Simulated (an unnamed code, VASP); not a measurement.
Two plane-wave programs on Mo20N

INCAR

```
SYSTEM = Mo20N
PREC = Accurate
ENCUT = 520
EDIFF = 1E-6
ISMEAR = 1
SIGMA = 0.1
LREAL = .False.
LASPH = .True.
NELM = 120
ALGO = Normal
ISIF = 2
LWAVE = .False.
LCHARG = .False.
GGA = PE
IVDW = 12
NBANDS = 158
GGA_COMPAT = .False.
NELMDL = -8
```

The input KPOINTS:

```
regular mesh
0
Gamma
  1 1 1
  0 0 0
```

The input POSCAR:

```
Mo20N
1.0
    6.3000000000      0.0000000000      0.0000000000
    0.0000000000      6.3000000000      0.0000000000
    0.0000000000      0.0000000000     22.8000000000
Mo N
20 1
Direct
    0.0000000000      0.0000000000      0.1096491200
    0.5000000000      0.0000000000      0.1096491200
    0.0000000000      0.5000000000      0.1096491200
    0.5000000000      0.5000000000      0.1096491200
    0.2500000000      0.2500000000      0.1787280700
    0.7500000000      0.2500000000      0.1787280700
    0.2500000000      0.7500000000      0.1787280700
    0.7500000000      0.7500000000      0.1787280700
   -0.0035336200     -0.0035231700      0.2462044900
    0.5035123900     -0.0035232000      0.2462127500
   -0.0035285100      0.5035188400      0.2462071600
    0.5035095400      0.5035193600      0.2462109900
    0.2500093100      0.2499928100      0.3098763300
    0.7500139200      0.2499830900      0.3179470200
    0.2499700100      0.7500022600      0.3179484000
    0.7499489500      0.7499676200      0.3174849400
    0.0109270300      0.0109502400      0.3805019200
    0.4890972900      0.0109145400      0.3805054500
    0.0109211100      0.4890805100      0.3805024000
    0.4890628300      0.4890829200      0.3804979000
    0.2499743600      0.2499679800      0.4023133800
```

Input for the unnamed code:

```yaml
crystal:
  lattice:
    - [6.3, 0.0, 0.0]
    - [0.0, 6.3, 0.0]
    - [0.0, 0.0, 22.8]
  atoms:
    - { symbol: Mo, position: [0.0, 0.0, 0.10964912] }
    - { symbol: Mo, position: [0.5, 0.0, 0.10964912] }
    - { symbol: Mo, position: [0.0, 0.5, 0.10964912] }
    - { symbol: Mo, position: [0.5, 0.5, 0.10964912] }
    - { symbol: Mo, position: [0.25, 0.25, 0.17872807] }
    - { symbol: Mo, position: [0.75, 0.25, 0.17872807] }
    - { symbol: Mo, position: [0.25, 0.75, 0.17872807] }
    - { symbol: Mo, position: [0.75, 0.75, 0.17872807] }
    - { symbol: Mo, position: [-0.00353362, -0.00352317, 0.24620449] }
    - { symbol: Mo, position: [0.50351239, -0.0035232, 0.24621275] }
    - { symbol: Mo, position: [-0.00352851, 0.50351884, 0.24620716] }
    - { symbol: Mo, position: [0.50350954, 0.50351936, 0.24621099] }
    - { symbol: Mo, position: [0.25000931, 0.24999281, 0.30987633] }
    - { symbol: Mo, position: [0.75001392, 0.24998309, 0.31794702] }
    - { symbol: Mo, position: [0.24997001, 0.75000226, 0.3179484] }
    - { symbol: Mo, position: [0.74994895, 0.74996762, 0.31748494] }
    - { symbol: Mo, position: [0.01092703, 0.01095024, 0.38050192] }
    - { symbol: Mo, position: [0.48909729, 0.01091454, 0.38050545] }
    - { symbol: Mo, position: [0.01092111, 0.48908051, 0.3805024] }
    - { symbol: Mo, position: [0.48906283, 0.48908292, 0.3804979] }
    - { symbol: "N", position: [0.24997436, 0.24996798, 0.40231338] }
hamiltonian:
  xc: pbe
  dispersion: d3bj
kpoints:
  mp_grid: { grid: [1, 1, 1] }
scf:
  occupations: { method: methfessel_paxton, width: 0.1 }
  max_iter: 140
  lower_state_search: "off"
output:
  forces: true
```

Alike in both runs: task single point; functional PBE; dispersion D3(BJ); k mesh 1 × 1 × 1; occupations methfessel-paxton of order 1, width 0.1 eV; no spin polarisation.

|  | VASP | unnamed code |
| --- | --- | --- |
| version | VASP 6.6.1 | unnamed code |
| potentials or method | VASP PAW PBE potentials, release 64 (Mo_sv, N) | scalar-relativistic, plane waves, PAW |
| plane-wave cutoff (eV) | 520 | 420 |
| valence electrons in the cell | 285 | 285 |

The unnamed code gave:

- rms of the force components (eV/Å): 0.416

What did VASP give for the same quantities?

rms of the force components (eV/Å): 0.412.

Atom by atom the forces differ by 0.015 eV/Å (rms over components).

The k mesh is coarse, so the values compare programs but aren't converged.

Time and hardware:

- unnamed code: 7.3 s of wall time on 1 NVIDIA H100 GPU, with 2 threads of an AMD EPYC 7R13 (Zen 3).

Each time is that of a single run on a host shared with other jobs, which can slow it. A run may also have computed things that aren't shown. The unnamed code was a development build.
